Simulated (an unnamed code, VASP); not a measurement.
Two plane-wave programs on VN2

```
CELL_PARAMETERS angstrom
-2.15075 2.15075 2.49135
2.15075 -2.15075 2.49135
2.15075 2.15075 -2.49135
ATOMIC_POSITIONS crystal
V 0.24229 0.26297 0.98101
V 0.77347 0.70899 0.02138
N 0.15818 0.66784 0.77090
N 0.59385 0.86330 0.46991
N 0.89615 0.36530 0.23954
N 0.34558 0.06361 0.52342
```

Alike in both runs: task relaxation of cell and atoms; functional PBE; k mesh 6 × 6 × 6; occupations gaussian, width 0.1 eV; no spin polarisation.

```csv
,VASP,unnamed code
version,VASP 6.6.1,unnamed code
potentials or method,"VASP PAW PBE potentials, release 64 (V_sv, N), cutoff 600 eV","scalar-relativistic, plane waves, PAW"
valence electrons in the cell,46,46
```

```csv
,VASP,unnamed code,unnamed code less VASP
"gap on the k mesh at the Fermi level, each at its own relaxed structure (eV)",none,none,-
relaxed volume (Å³/atom),7.69,7.68,-0.009
relaxed length of the cell vector where the two differ most (Å),3.934,3.932,-0.0016
```

A gap of «none» marks a metal or a gap that the smearing closes.

Time and hardware:

- unnamed code: 5.4 min of wall time on 1 thread of an Intel Xeon Platinum 8259CL (Skylake/Cascade Lake), started by `dft run input.yaml --threads 1 --pin off --max-ram 2560MiB --backend cpu --events-out ev --progress --plain --runs-dir out`.

Each time is that of a single run on a host shared with other jobs, which can slow it. The unnamed code's time covers its whole relaxation, of 19 steps. The unnamed code was a development build. These times show the scale of the cost.
